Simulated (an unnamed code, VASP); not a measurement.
Two plane-wave programs on CoO

```
Co O
1.0
    -3.01600    3.01600    4.21450
     1.50800   -1.50800    2.10725
     1.50800    1.50800   -2.10725
Co O
2 2
Direct
  0.00000 0.00000 0.00000
  0.50000 0.00000 0.00000
  0.25000 0.50000 0.00000
  0.75000 0.50000 0.00000
```

Alike in both runs: task single point; functional PBE; k mesh 5 × 10 × 10; occupations fermi-dirac, width 0.05 eV; no spin polarisation; Hubbard terms Co d U = 3.3 eV.

```csv
,VASP,unnamed code
version,VASP 6.6.1,unnamed code
potentials or method,"VASP PAW PBE potentials, release 64 (Co, O)",PAW plane waves
plane-wave cutoff (eV),520,420
valence electrons in the cell,30,46
```

The unnamed code gave:

| Property | Result |
| --- | --- |
| pressure (GPa) | -16.9 |

Problem. Estimate VASP's values.

Solution. Pressure (GPa): -18.4.

The programs project onto different local orbitals, so the same U acts differently, and such runs can settle in different states. VASP's potentials hold 30 valence electrons a cell and the unnamed code's 46, so a difference there can come from the potentials and not from the codes. The unnamed code's warnings: filled band counts differ across k points.

Cost of the runs:

|  | VASP | unnamed code |
| --- | --- | --- |
| wall time | not given | 9.2 s |
| run on | 1 core | 2 threads |
| processor | Intel Xeon 8259CL | Arm Neoverse V1 |
| launch command | `mpirun -np 1 vasp_std > vasp.out` | `dft run input.yaml --threads 2 --pin off --max-ram 5632MiB --backend cpu --events-out ev --progress --plain --runs-dir out` |

Each run was timed once on a host shared with other jobs, which can slow it. A run may also have computed things that aren't shown. The unnamed code was a development build.
